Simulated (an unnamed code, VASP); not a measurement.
**One calculation of HfN, two programs**

INCAR

```
SYSTEM = HfN
PREC = Accurate
ENCUT = 520
EDIFF = 1E-6
ISMEAR = 0
SIGMA = 0.15
LREAL = .FALSE.
LASPH = .TRUE.
NELM = 100
ALGO = Normal
ISIF = 2
LWAVE = .FALSE.
LCHARG = .TRUE.
GGA = PE
LELF = .TRUE.
LVHAR = .TRUE.
NBANDS = 14
```

KPOINTS

```
regular mesh
0
G
  26 26 26
  0 0 0
```

Contents of POSCAR:

```
HfN
1.0
    0.0000000000      2.4004779983      2.0404062986
    2.4004779983      0.0000000000      2.0404062986
    2.4004779983      2.4004779983      0.0000000000
Hf N
1 1
Direct
    0.0000000000      0.0000000000      0.0000000000
    0.5000000000      0.5000000000      0.5000000000
```

Input for the unnamed code:

```yaml
crystal:
  lattice:
    - [0.0, 2.4004779983, 2.0404062986]
    - [2.4004779983, 0.0, 2.0404062986]
    - [2.4004779983, 2.4004779983, 0.0]
  atoms:
    - { symbol: Hf, position: [0.0, 0.0, 0.0] }
    - { symbol: "N", position: [0.5, 0.5, 0.5] }
basis:
  ecutwfc: 420
kpoints:
  mp_grid: { grid: [26, 26, 26] }
hamiltonian:
  xc: pbe
scf:
  occupations: { method: gaussian, width: 0.15 }
output:
  forces: true
  stress: true
  eigenvalues: true
```

Alike in both runs: task single point; functional PBE; k mesh 26 × 26 × 26; occupations gaussian, width 0.15 eV; no spin polarisation.

|  | VASP | unnamed code |
| --- | --- | --- |
| version | VASP 6.6.1 | unnamed code |
| potentials or method | VASP PAW PBE potentials, release 64 (Hf_pv, N) | scalar-relativistic, plane waves, PAW |
| plane-wave cutoff (eV) | 520 | 420 |
| valence electrons in the cell | 15 | 31 |

The unnamed code gave:

* gap on the k mesh at the Fermi level (eV): none
* pressure (GPa): 17.9
* traceless stress, the component that is largest in VASP (GPa): 67.06

Question: Which values does VASP return?

Answer: gap on the k mesh at the Fermi level (eV): none; pressure (GPa): 16.1; traceless stress, the component that is largest in VASP (GPa): 67.31.

A gap of «none» marks a metal or a gap that the smearing closes. VASP's potentials hold 15 valence electrons a cell and the unnamed code's 31, so a difference there can come from the potentials and not from the codes.

Neither program's run includes spin-orbit coupling.

Time and hardware:

|  | unnamed code | VASP |
| --- | --- | --- |
| wall time | 41 s | not given |
| run on | 1 thread | 1 core |
| processor | Arm Neoverse V1 | Intel Xeon 8259CL |
| launch command | `dft run input.yaml --threads 1 --pin off --max-ram 2560MiB --backend cpu --events-out ev --progress --plain --runs-dir out` | `mpirun -np 1 vasp_std > vasp.out` |

Each time is that of a single run on a shared host, so it is rough. A run may also have computed things that aren't shown. The unnamed code was a development build.
